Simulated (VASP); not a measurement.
# PtS2 (r.bp) in VASP: single point with PBEsol

Aim: the single point of PtS2 (r.bp) with PBEsol.

Everything below comes from runs of VASP 6.6.1. Logs are shortened: lines on timing, memory, paths and dates and some standing lists are left out, and cuts for length are marked.

## 1. The cell of the first run

The cell holds a slab with vacuum, 3 atoms: a = 3.531 Å, b = 3.531 Å, c = 24.280 Å, α = 90.00°, β = 90.00°, γ = 120.00°.

## 2. Single point, PBEsol

File INCAR:

```
PREC = Accurate
ENCUT = 400
EDIFF = 1E-6
ISMEAR = 0
SIGMA = 0.04
LREAL = F
LASPH = T
NELM = 120
ALGO = Normal
ISIF = 2
LWAVE = F
LCHARG = F
LDIPOL = T
IDIPOL = 3
DIPOL = 0.5 0.5 0.642
GGA = PS
NBANDS = 18
GGA_COMPAT = F
NELMDL = -8
```

File KPOINTS:

```
regular mesh
0
Gamma
  12 12 1
```

File POSCAR:

```
PtS2
1.0
    3.5313596286      0.0000000000      0.0000000000
   -1.7656798143      3.0582471482      0.0000000000
    0.0000000000      0.0000000000     24.2800000000
S Pt
2 1
Direct
    0.3333333333      0.6666666667      0.5903402008
    0.0000000000      0.0000000000      0.6927337488
    0.6666666667      0.3333333333      0.6414906015
```

Potentials or basis: VASP PAW PBE potentials, release 64 (S, Pt).

Launch:

```sh
$ cat potpaw_PBE.64/S/POTCAR potpaw_PBE.64/Pt/POTCAR > POTCAR
$ mpirun -np 1 vasp_std > vasp.out
```

OUTCAR:

```text
PREC = Accurate
   ENCUT = 400
   EDIFF = 1E-6
   ISMEAR = 0
   LREAL = F
   LASPH = T
   NELM = 120
   ISIF = 2
   GGA = PS
   NELMDL = -8

 ion  position               nearest neighbor table
   1  0.333  0.667  0.590-   3 2.39   3 2.39   3 2.39
   2  0.000  0.000  0.693-   3 2.39   3 2.39   3 2.39
   3  0.667  0.333  0.641-   1 2.39   1 2.39   1 2.39   2 2.39   2 2.39   2 2.39

  LATTYP: Found a hexagonal cell.
 ALAT       =     3.5313596286
 C/A-ratio  =     6.8755387595

  Lattice vectors:

 A1 = (   3.5313596286,   0.0000000000,   0.0000000000)
 A2 = (  -1.7656798143,   3.0582471482,   0.0000000000)
 A3 = (   0.0000000000,   0.0000000000,  24.2800000000)

Analysis of symmetry for initial positions (statically):
=====================================================================
 Subroutine PRICEL returns:
 Original cell was already a primitive cell.

 Routine SETGRP: Setting up the symmetry group for a
 hexagonal supercell.

 Subroutine GETGRP returns: Found  6 space group operations
 (whereof  6 operations were pure point group operations)
 out of a pool of 24 trial point group operations.

The static configuration has the point symmetry C_3v.

Analysis of symmetry for dynamics (positions and initial velocities):
=====================================================================
 Subroutine PRICEL returns:
 Original cell was already a primitive cell.

 Routine SETGRP: Setting up the symmetry group for a
 hexagonal supercell.

 Subroutine GETGRP returns: Found  6 space group operations
 (whereof  6 operations were pure point group operations)
 out of a pool of 24 trial point group operations.

The dynamic configuration has the point symmetry C_3v.

 Subroutine INISYM returns: Found  6 space group operations
 (whereof  6 operations are pure point group operations),
 and found     1 'primitive' translations

----------------------------------------------------------------------------------------

                                     Primitive cell

  volume of cell :     262.2184

  direct lattice vectors                    reciprocal lattice vectors
     3.531359629  0.000000000  0.000000000     0.283177049  0.163492346  0.000000000
    -1.765679814  3.058247148  0.000000000     0.000000000  0.326984691  0.000000000
     0.000000000  0.000000000 24.280000000     0.000000000  0.000000000  0.041186161

  length of vectors
     3.531359629  3.531359629 24.280000000     0.326984691  0.326984691  0.041186161

  position of ions in fractional coordinates (direct lattice)
     0.333333333  0.666666667  0.590340201
     0.000000000  0.000000000  0.692733749
     0.666666667  0.333333333  0.641490602

  ion indices of the primitive-cell ions
   primitive index   ion index
                 1           1
                 2           2
                 3           3

----------------------------------------------------------------------------------------

 KPOINTS: regular mesh

Automatic generation of k-mesh.
 Grid dimensions read from file:
 generate k-points for:   12   12    1

 Generating k-lattice:

  Cartesian coordinates                     Fractional coordinates (reciprocal lattice)
     0.023598087  0.013624362  0.000000000     0.083333333 -0.000000000  0.000000000
     0.000000000  0.027248724  0.000000000     0.000000000  0.083333333  0.000000000
     0.000000000  0.000000000  0.041186161     0.000000000  0.000000000  1.000000000

  Length of vectors
     0.027248724  0.027248724  0.041186161

  Shift w.r.t. Gamma in fractional coordinates (k-lattice)
     0.000000000  0.000000000  0.000000000

 Subroutine IBZKPT returns following result:
 ===========================================

 Found     19 irreducible k-points:

 Following reciprocal coordinates:
            Coordinates               Weight
  0.000000  0.000000  0.000000      1.000000
  0.083333  0.000000  0.000000      6.000000
  0.166667  0.000000  0.000000      6.000000
  0.250000  0.000000  0.000000      6.000000
  0.333333  0.000000  0.000000      6.000000
  0.416667  0.000000  0.000000      6.000000
[... 11 lines left out ...]
  0.333333  0.250000  0.000000     12.000000
  0.333333  0.333333  0.000000      2.000000
   k-points           NKPTS =     19   k-points in BZ     NKDIM =     19   number of bands    NBANDS=     18
   number of dos      NEDOS =    301   number of ions     NIONS =      3
   total plane-waves  NPLWV =  92160
   dimension x,y,z NGX =    24 NGY =   24 NGZ =  160
   dimension x,y,z NGXF=    48 NGYF=   48 NGZF=  320
   ions per type =               2   1
   NGX,Y,Z   is equivalent  to a cutoff of  11.30, 11.30, 10.96 a.u.
   NGXF,Y,Z  is equivalent  to a cutoff of  22.60, 22.60, 21.91 a.u.
 SYSTEM =  unknown system
   PREC   = accura    normal or accurate (medium, high low for compatibility)
   ISTART =      0    job   : 0-new  1-cont  2-samecut
   ICHARG =      2    charge: 1-file 2-atom 10-const
   ISPIN  =      1    spin polarized calculation?
   LNONCOLLINEAR =      F non collinear calculations
   LSORBIT =      F    spin-orbit coupling
   LASPH  =      T    aspherical Exc in radial PAW
   ENCUT  =  400.0 eV  29.40 Ry    5.42 a.u.   5.76  5.76 39.59*2*pi/ulx,y,z
   NELM   =    120;   NELMIN=  2; NELMDL= -8     # of ELM steps
   EDIFF  = 0.1E-05   stopping-criterion for ELM
   LREAL  =      F    real-space projection
   EDIFFG = 0.1E-04   stopping-criterion for IOM
   NSW    =      0    number of steps for IOM
   IBRION =     -1    ionic relax: 0-MD 1-quasi-New 2-CG
   NFREE  =      0    steps in history (QN), initial steepest desc. (CG)
   ISIF   =      2    stress and relaxation
   ISYM   =      2    0-nonsym 1-usesym 2-fastsym
   POTIM  = 0.5000    time-step for ionic-motion
   TEBEG  =    0.0;   TEEND  =   0.0 temperature during run
   PSTRESS=    0.0 pullay stress
   NELECT =      22.0000    total number of electrons
   NUPDOWN=      -1.0000    fix difference up-down
   EMIN   =  10.00;   EMAX   =-10.00  energy-range for DOS
   EFERMI =   0.00;   METHOD = LEGACY
   ISMEAR =     0;   SIGMA  =   0.04  broadening in eV -4-tet -1-fermi 0-gaus
   EFERMI_NEDOS =   21; number of points for ismear=-14 and -15
   IALGO  =     38    algorithm
   IMIX   =      4    mixing-type and parameters
     AMIX     =   0.40;   BMIX     =  1.00
     AMIX_MAG =   1.60;   BMIX_MAG =  1.00
  volume/ion in A,a.u.               =      87.41       589.85
  Fermi-wavevector in a.u.,A,eV,Ry     =   0.716684  1.354337  6.988450  0.513637
  Thomas-Fermi vector in A             =   1.805169
   LORBIT       =      0    0 simple, 1 ext, 2 COOP (PROOUT), +10 PAW based schemes
   GGA     = PS    functional components
   LHFCALC =     F    Hartree Fock is set to
   AEXX    =    0.0000 exact exchange contribution
   IVDW    =     0    specifies the selected vdW correction
   LEPSILON=     F    determine dielectric tensor
   LRPA    =     F    only Hartree local field effects (RPA)
 non-spin polarized calculation
 Gauss-broadening in eV      SIGMA  =   0.04
  energy-cutoff  :      400.00
  volume of cell :      262.22
 maximum number of plane-waves:      4781
 NGX is ok and might be reduce to    24
   NGX = 11   NGY = 11   NGZ = 79

 dipolmoment           0.000000      0.000000     -0.000058 electrons x Angstroem

 number of electron      21.9999995 magnetization

 dipolmoment           0.000000      0.000000      0.000009 electrons x Angstroem

 Free energy of the ion-electron system (eV)
  ---------------------------------------------------
  ext. energy  EPLUGINS =         0.00000000
  ---------------------------------------------------
  free energy    TOTEN  =       -16.93054573 eV

  energy without entropy =      -16.93054573  energy(sigma->0) =      -16.93054573

 E-fermi :  -3.6142     XC(G=0):  -2.7334

 val. band max:       -3.8069909600   @ k =   0.0833   0.0833   0.0000
 cond. band min:      -2.0070816663   @ k =   0.2500   0.0000   0.0000
 fundamental gap:      1.7999092937
 Fermi energy:        -3.6141819928

 k-point     1 :       0.0000    0.0000    0.0000
  band No.  band energies     occupation
      1     -17.8958      2.00000
      2     -15.6455      2.00000
      3      -9.4071      2.00000
      4      -9.4071      2.00000
      5      -9.1444      2.00000
      6      -6.7224      2.00000
[... 10 lines left out ...]
     17       2.6022      0.00000
     18       3.2916      0.00000

 k-point     2 :       0.0833    0.0000    0.0000
  band No.  band energies     occupation
      1     -17.8063      2.00000
      2     -15.6636      2.00000
      3      -9.4046      2.00000
      4      -9.3523      2.00000
      5      -9.0619      2.00000
      6      -6.8587      2.00000
[... 10 lines left out ...]
     17       2.7343      0.00000
     18       3.4085      0.00000

 k-point     3 :       0.1667    0.0000    0.0000
  band No.  band energies     occupation
      1     -17.5487      2.00000
      2     -15.7135      2.00000
      3      -9.3766      2.00000
      4      -9.2068      2.00000
      5      -8.8267      2.00000
      6      -7.3103      2.00000
[... 10 lines left out ...]
     17       3.1303      0.00000
     18       3.6089      0.00000

 k-point     4 :       0.2500    0.0000    0.0000
  band No.  band energies     occupation
      1     -17.1593      2.00000
      2     -15.7814      2.00000
      3      -9.3162      2.00000
      4      -9.0303      2.00000
      5      -8.5419      2.00000
      6      -7.9344      2.00000
[... 10 lines left out ...]
     17       3.6840      0.00000
     18       4.1606      0.00000

 k-point     5 :       0.3333    0.0000    0.0000
  band No.  band energies     occupation
      1     -16.7145      2.00000
      2     -15.8419      2.00000
      3      -9.5104      2.00000
      4      -8.9058      2.00000
      5      -8.5799      2.00000
      6      -7.8537      2.00000
[... 10 lines left out ...]
     17       4.0504      0.00000
     18       4.5026      0.00000

 k-point     6 :       0.4167    0.0000    0.0000
  band No.  band energies     occupation
      1     -16.3570      2.00000
      2     -15.8567      2.00000
      3     -10.0396      2.00000
      4      -8.8615      2.00000
      5      -8.2883      2.00000
      6      -7.6030      2.00000
[... 10 lines left out ...]
     17       4.7285      0.00000
     18       5.4505      0.00000

 k-point     7 :       0.5000    0.0000    0.0000
  band No.  band energies     occupation
      1     -16.2361      2.00000
      2     -15.8331      2.00000
      3     -10.2813      2.00000
      4      -8.8555      2.00000
      5      -7.9439      2.00000
      6      -7.7047      2.00000
[... 10 lines left out ...]
     17       5.3601      0.00000
     18       5.9796      0.00000

 k-point     8 :       0.0833    0.0833    0.0000
  band No.  band energies     occupation
      1     -17.6326      2.00000
      2     -15.6977      2.00000
      3      -9.3839      2.00000
      4      -9.2567      2.00000
      5      -8.9040      2.00000
      6      -7.0508      2.00000
[... 10 lines left out ...]
     17       3.2717      0.00000
     18       3.6383      0.00000
[... 124 lines left out ...]
     17       4.7857      0.00000
     18       4.8988      0.00000

 k-point    15 :       0.3333    0.1667    0.0000
  band No.  band energies     occupation
      1     -16.2044      2.00000
      2     -15.8888      2.00000
      3      -9.7763      2.00000
      4      -8.9940      2.00000
      5      -8.2010      2.00000
      6      -7.5226      2.00000
[... 10 lines left out ...]
     17       5.1168      0.00000
     18       5.7017      0.00000

 k-point    16 :       0.4167    0.1667    0.0000
  band No.  band energies     occupation
      1     -16.1013      2.00000
      2     -15.8634      2.00000
      3      -9.9708      2.00000
      4      -8.9922      2.00000
      5      -8.0490      2.00000
      6      -7.4821      2.00000
[... 10 lines left out ...]
     17       5.3471      0.00000
     18       5.5649      0.00000

 k-point    17 :       0.2500    0.2500    0.0000
  band No.  band energies     occupation
      1     -16.1914      2.00000
      2     -15.9096      2.00000
      3      -9.4993      2.00000
      4      -9.0122      2.00000
      5      -8.4229      2.00000
      6      -7.6138      2.00000
[... 10 lines left out ...]
     17       5.6235      0.00000
     18       5.6697      0.00000

 k-point    18 :       0.3333    0.2500    0.0000
  band No.  band energies     occupation
      1     -15.9982      2.00000
      2     -15.9049      2.00000
      3      -9.5981      2.00000
      4      -9.0415      2.00000
      5      -8.5540      2.00000
      6      -7.4092      2.00000
[... 10 lines left out ...]
     17       5.6451      0.00000
     18       6.0750      0.00000

 k-point    19 :       0.3333    0.3333    0.0000
  band No.  band energies     occupation
      1     -15.9183      2.00000
      2     -15.9122      2.00000
      3      -9.2511      2.00000
      4      -9.0631      2.00000
      5      -9.0597      2.00000
      6      -7.3052      2.00000
[... 10 lines left out ...]
     17       5.6670      0.00000
     18       5.7837      0.00000

------------------------ aborting loop because EDIFF is reached ----------------------------------------

 vacuum level on the upper side and lower side of the slab       (xc-potential included)        -0.007        -0.007

  FORCE on cell =-STRESS in cart. coord.  units (eV):
  Direction    XX          YY          ZZ          XY          YZ          ZX
  --------------------------------------------------------------------------------------
  -------------------------------------------------------------------------------------
  Total       -0.6538428     -0.6538428     -0.8455981     -0.0000000      0.0000000      0.0000000
  in kB       -3.9950364     -3.9950364     -5.1666778     -0.0000000      0.0000000      0.0000000
  external PRESSURE =      -4.3855835 kB  Pullay stress =       0.0000000 kB

 VOLUME and BASIS-vectors are now :
 -----------------------------------------------------------------------------
  energy-cutoff  :      400.00
  volume of cell :      262.22
      direct lattice vectors                 reciprocal lattice vectors
     3.531359629  0.000000000  0.000000000     0.283177049  0.163492346  0.000000000
    -1.765679814  3.058247148  0.000000000     0.000000000  0.326984691  0.000000000
     0.000000000  0.000000000 24.280000000     0.000000000  0.000000000  0.041186161

 POSITION                                       TOTAL-FORCE (eV/Angst)
 -----------------------------------------------------------------------------------
     -0.00000      2.03883     14.33346         0.000000      0.000000      0.320212
      0.00000      0.00000     16.81958        -0.000000      0.000000     -0.340628
      1.76568      1.01942     15.57539        -0.000000      0.000000      0.020416
 -----------------------------------------------------------------------------------
    total drift:                               -0.000000     -0.000000      0.001060

  FREE ENERGIE OF THE ION-ELECTRON SYSTEM (eV)
  ---------------------------------------------------
  free  energy   TOTEN  =       -16.9305457323 eV

  energy  without entropy=      -16.9305457323  energy(sigma->0) =      -16.93054573

 vacuum level on the upper side and lower side of the slab         2.534         2.534
```

Run time: 77 s. Hardware: 1 thread of Intel Xeon Platinum 8375C at 2.90GHz (Ice Lake), shared host; peak memory 0.3 GiB.

Results:

```yaml
Free_energy: -16.9305 eV
Largest_force: 0.341 eV/Å
Band_gap_on_the_k_mesh: 1.80 eV, indirect (least direct gap 1.95 eV)
```

Forces in eV/Å, atoms in the order of the input:
```
S    0.000  0.000  0.320
S    0.000  0.000 -0.341
Pt   0.000  0.000  0.020
```

Levels at points of the mesh, in eV from the valence-band top:
```csv
k point,band 9,band 10,band 11,band 12,band 13,band 14
"(0.00, 0.00, 0.00)",-0.72,-0.22,-0.22,3.27,3.27,5.49
"(0.50, 0.00, 0.00)",-1.97,-1.69,-1.46,2.91,3.04,5.49
```

Caveat: the PAW data sets were made with another functional, which shifts forces and pressure a little; spin-orbit coupling is left out, which moves the levels of the heavy elements.
